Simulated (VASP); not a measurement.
The system is CdS.

```
Cd S
1.0
     0.00000    2.75324    2.75324
     2.75324    0.00000    2.75324
     2.75324    2.75324    0.00000
Cd S
1 1
Cartesian
  0.0000 0.0000 0.0000
  2.7532 2.7532 2.7532
```

```yaml
Program: VASP 6.6.1
Task: relaxation of cell and atoms
Functional: PBEsol
Dispersion: D3(BJ)
Potentials_or_basis: VASP PAW PBE potentials, release 64 (Cd, S)
Cutoff: 600 eV
k_mesh: 8 × 8 × 8
Occupations: fermi-dirac, width 0.05 eV
Spin: no spin polarisation
```

At the start: pressure -6.5 GPa; volume 20.87 Å³/atom.

Task: Where does the relaxation end?

Result: Over 3 steps the energy falls by 38.4 meV/atom and the volume is 19.13 Å³/atom (-8.3 %); space group Fm-3m (No. 225, to 0.05 Å).

The path:
```
step  energy change (eV)  largest force (eV/Å)  pressure (GPa)  volume (Å³)
   1              0.0000                0.0000           -6.49        41.74
   2             -0.0604                0.0000            3.83        36.84
   3             -0.0767                0.0000            0.00        38.26
```

Final structure:
```xyz
2
Lattice="0.0000 2.6746 2.6746 2.6746 0.0000 2.6746 2.6746 2.6746 0.0000" Properties=species:S:1:pos:R:3 pbc="T T T"
Cd    0.0000    0.0000    0.0000
S     2.6746    2.6746    2.6746
```

Caveat: the PAW data sets were made with another functional, which shifts forces and pressure a little; pairwise dispersion overbinds metals, which lowers pressure and volume.

The PBEsol+D3(BJ) cell relaxation behind this (2 atoms in its input) needed 30 s of wall time on one MPI rank of Intel Xeon Platinum 8488C (Sapphire Rapids). Command: `mpirun -np 1 vasp_std > vasp.out`. The host was shared, so the time is rough.
